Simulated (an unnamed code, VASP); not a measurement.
# SiO2 in VASP and in the unnamed code

File INCAR:

```
SYSTEM = SiO2
  PREC = Accurate
  ENCUT = 600
  EDIFF = 1E-6
  ISMEAR = 0
  SIGMA = 0.02
  LREAL = .FALSE.
  LASPH = .TRUE.
  NELM = 120
  ALGO = Normal
  ISIF = 2
  LWAVE = .FALSE.
  LCHARG = .FALSE.
  GGA = CA
  NBANDS = 44
  GGA_COMPAT = .FALSE.
```

File KPOINTS:

```
Automatic mesh
0
G
  4 6 6
  0 0 0
```

Contents of POSCAR:

```
SiO2
1.0
    7.7550883246      0.0000000000      0.0000000000
    0.0000000000      4.0931823816      2.1651414808
    0.0000000000     -4.0931823816      2.1651414808
Si O
4 8
Direct
    0.9351513671      0.6630941734      0.3462496092
    0.4351513671      0.3462496092      0.6630941734
    0.5648486329      0.6630941734      0.3462496092
    0.0648486329      0.3462496092      0.6630941734
    0.0000000000      0.6906040200      0.6906040200
    0.5746157470      0.0484882545      0.4310730223
    0.2500000000      0.2132723450      0.4817144859
    0.4253842530      0.4310730223      0.0484882545
    0.7500000000      0.4817144859      0.2132723450
    0.0746157470      0.4310730223      0.0484882545
    0.5000000000      0.6906040200      0.6906040200
    0.9253842530      0.0484882545      0.4310730223
```

Input for the unnamed code:

```yaml
crystal:
  lattice:
    - [7.7550883246, 0.0, 0.0]
    - [0.0, 4.0931823816, 2.1651414808]
    - [0.0, -4.0931823816, 2.1651414808]
  atoms:
    - { symbol: Si, position: [0.9351513671, 0.6630941734, 0.3462496092] }
    - { symbol: Si, position: [0.4351513671, 0.3462496092, 0.6630941734] }
    - { symbol: Si, position: [0.5648486329, 0.6630941734, 0.3462496092] }
    - { symbol: Si, position: [0.0648486329, 0.3462496092, 0.6630941734] }
    - { symbol: O, position: [0.0, 0.69060402, 0.69060402] }
    - { symbol: O, position: [0.574615747, 0.0484882545, 0.4310730223] }
    - { symbol: O, position: [0.25, 0.213272345, 0.4817144859] }
    - { symbol: O, position: [0.425384253, 0.4310730223, 0.0484882545] }
    - { symbol: O, position: [0.75, 0.4817144859, 0.213272345] }
    - { symbol: O, position: [0.074615747, 0.4310730223, 0.0484882545] }
    - { symbol: O, position: [0.5, 0.69060402, 0.69060402] }
    - { symbol: O, position: [0.925384253, 0.0484882545, 0.4310730223] }
basis:
  ecutwfc: 420
kpoints:
  mp_grid: { grid: [4, 6, 6] }
  band_path: { path: [VBM, CBM], npoints: 2 }
hamiltonian:
  xc: lda
scf:
  occupations: { method: gaussian, width: 0.02 }
output:
  forces: true
  stress: true
  eigenvalues: true
checkpoint:
  read: start.run
  write: ck
  compress: false
  write_wavefunctions: false
  write_every: 100000
```

Alike in both runs: task single point; functional LDA; k mesh 4 × 6 × 6; occupations gaussian, width 0.02 eV; no spin polarisation.

```csv
,VASP,unnamed code
version,VASP 6.6.1,unnamed code
potentials or method,"VASP PAW LDA potentials, release 64 (Si, O)","scalar-relativistic, plane waves, PAW"
plane-wave cutoff (eV),600,420
valence electrons in the cell,64,64
```

The unnamed code gave:

- gap on the k mesh at the Fermi level (eV): 6.22
- least direct gap on the mesh (eV): 6.41
- pressure (GPa): 10.0
- traceless stress, the component that is largest in VASP (GPa): -0.04
- rms of the force components (eV/Å): 0.000

Problem. What did VASP give for the same quantities?

Solution. gap on the k mesh at the Fermi level (eV): 6.23; least direct gap on the mesh (eV): 6.41; pressure (GPa): 10.6; traceless stress, the component that is largest in VASP (GPa): -0.08; rms of the force components (eV/Å): 0.028.

LDA's correlation is that of Perdew and Zunger in VASP and of Perdew and Wang (1992) in the unnamed code. Atom by atom the forces differ by 0.028 eV/Å (rms over components).

How long it took:

- unnamed code: 84 s of wall time on 2 threads of an Intel Xeon at 2.5 GHz (Skylake/Cascade Lake), started by `dft run input.yaml --threads 2 --pin off --max-ram 5120MiB --backend cpu --events-out ev --progress --plain --runs-dir out`.

Each time is that of a single run on a shared host, so it is rough. A time includes anything else that the run computed. The unnamed code was a development build.
